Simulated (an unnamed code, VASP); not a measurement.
One calculation of Si, two programs

Contents of POSCAR:

```
Si
1.0
    2.4440000000      0.0000000000      0.0000000000
   -1.2220000000      2.1165660000      0.0000000000
    0.0000000000      0.0000000000      4.1520000000
Si
2
Direct
    0.3333333333      0.6666666667      0.2500000000
    0.6666666667      0.3333333333      0.7500000000
```

INCAR.step1

```
SYSTEM = Si
PREC     = Accurate       ! precision mode
ENCUT    = 600            ! plane-wave cutoff, eV
ISMEAR   = -1             ! smearing method
SIGMA    = 0.1            ! smearing width, eV
LREAL    = .FALSE.        ! projectors in reciprocal space
LASPH    = .TRUE.         ! aspherical terms in the spheres
NELM     = 100            ! most SCF steps
GGA      = PE             ! functional
ALGO     = Normal         ! electronic algorithm
EDIFF    = 1E-4           ! SCF threshold, eV
LWAVE    = .TRUE.         ! write WAVECAR
LCHARG   = .FALSE.        ! write CHGCAR
```

Contents of INCAR.step2:

```
SYSTEM = Si
PREC     = Accurate       ! precision mode
ENCUT    = 600            ! plane-wave cutoff, eV
EDIFF    = 1E-6           ! SCF threshold, eV
ISMEAR   = -1             ! smearing method
SIGMA    = 0.1            ! smearing width, eV
LREAL    = .FALSE.        ! projectors in reciprocal space
LASPH    = .TRUE.         ! aspherical terms in the spheres
NELM     = 100            ! most SCF steps
ALGO     = Normal         ! electronic algorithm
ISIF     = 3              ! what is computed and relaxed
LWAVE    = .FALSE.        ! write WAVECAR
LCHARG   = .FALSE.        ! write CHGCAR
METAGGA  = R2SCAN         ! meta-GGA
LMIXTAU  = .TRUE.       
IBRION   = 2              ! ionic algorithm
NSW      = 100            ! ionic steps
EDIFFG   = -0.02          ! ionic threshold
ISTART   = 1
```

File KPOINTS:

```
Automatic mesh
0
G
  13 13 7
  0 0 0
```

Input for the unnamed code:

```yaml
crystal:
  lattice:
    - [2.444, 0.0, 0.0]
    - [-1.222, 2.116566, 0.0]
    - [0.0, 0.0, 4.152]
  atoms:
    - { symbol: Si, position: [0.3333333333333333, 0.6666666666666666, 0.25] }
    - { symbol: Si, position: [0.6666666666666666, 0.3333333333333333, 0.75] }
basis:
  ecutwfc: 550.0
kpoints:
  mp_grid:
    grid: [13, 13, 7]
hamiltonian:
  xc: r2scan
  dispersion: none
scf:
  occupations:
    method: fermi_dirac
relax:
  f_tol: 0.02
  max_steps: 100
  cell: {}
```

Alike in both runs: task relaxation of cell and atoms; functional r2SCAN; k mesh 13 × 13 × 7; no spin polarisation.

```csv
,VASP,unnamed code
version,VASP 6.6.1,unnamed code
potentials or method,"VASP PAW PBE potentials, release 64 (Si), cutoff 600 eV","plane waves, PAW"
occupations,"fermi-dirac, width 0.1 eV",fermi-dirac
valence electrons in the cell,8,8
```

|  | VASP | unnamed code | unnamed code less VASP |
| --- | --- | --- | --- |
| relaxed volume (Å³/atom) | 13.72 | 13.72 | 0.000 |
| relaxed length of the cell vector where the two differ most in proportion (Å) | 4.512 | 4.598 | +0.0855 |

VASP's potentials were made for PBE, not for r2SCAN.

Noted on VASP's run: the volume moved by over 15 %.

Run times:

|  | unnamed code | VASP |
| --- | --- | --- |
| wall time | 17 s | not given |
| run on | 1 thread | 1 core |
| processor | Arm Neoverse V2 | Intel Xeon 8259CL |
| launch command | not recorded | `mpirun -np 1 vasp_std > vasp.out` |

Each time is that of a single run on a shared host, so it is rough. The unnamed code's time covers its whole relaxation, of 9 steps. The unnamed code was a development build. These times show the scale of the cost.
